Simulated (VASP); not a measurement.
InSb (rocksalt type):

```
In Sb
1.0
     0.00000    2.94735    2.94735
     2.94735    0.00000    2.94735
     2.94735    2.94735    0.00000
In Sb
1 1
Direct
  0.00000 0.00000 0.00000
  0.50000 0.50000 0.50000
```

```yaml
Program: VASP 6.6.1
Task: relaxation of cell and atoms
Functional: PBEsol
Potentials_or_basis: VASP PAW PBE potentials, release 64 (In_d, Sb)
Cutoff: 600 eV
k_mesh: 12 × 12 × 12
Occupations: fermi-dirac, width 0.1 eV
Spin: no spin polarisation
```

At the start: pressure 4.9 GPa; volume 25.60 Å³/atom.

Problem. Where does the relaxation end?

Solution. Over 3 steps the energy falls by 27.3 meV/atom and the volume is 27.52 Å³/atom (+7.5 %); space group Fm-3m (No. 225, to 0.1 Å) before and after.

Step by step:
| step | energy change (eV) | largest force (eV/Å) | pressure (GPa) | volume (Å³) |
| --- | --- | --- | --- | --- |
| 1 | 0.0000 | 0.0000 | 4.93 | 51.21 |
| 2 | -0.0403 | 0.0000 | -2.01 | 57.27 |
| 3 | -0.0547 | 0.0000 | 0.02 | 55.04 |

Final structure:
```
In Sb
1.0
     0.00000    3.01920    3.01920
     3.01920    0.00000    3.01920
     3.01920    3.01920    0.00000
In Sb
1 1
Direct
  0.00000 0.00000 0.00000
  0.50000 0.50000 0.50000
```

Caveat: the PAW data sets were made with another functional, which shifts forces and pressure a little.

Time and hardware: the PBEsol cell relaxation behind this (2 atoms in its input) took 84 s on one MPI rank of AMD EPYC 9R45 (Zen 5). The command was `mpirun -np 1 vasp_std > vasp.out`. The host was shared, so the time is rough.
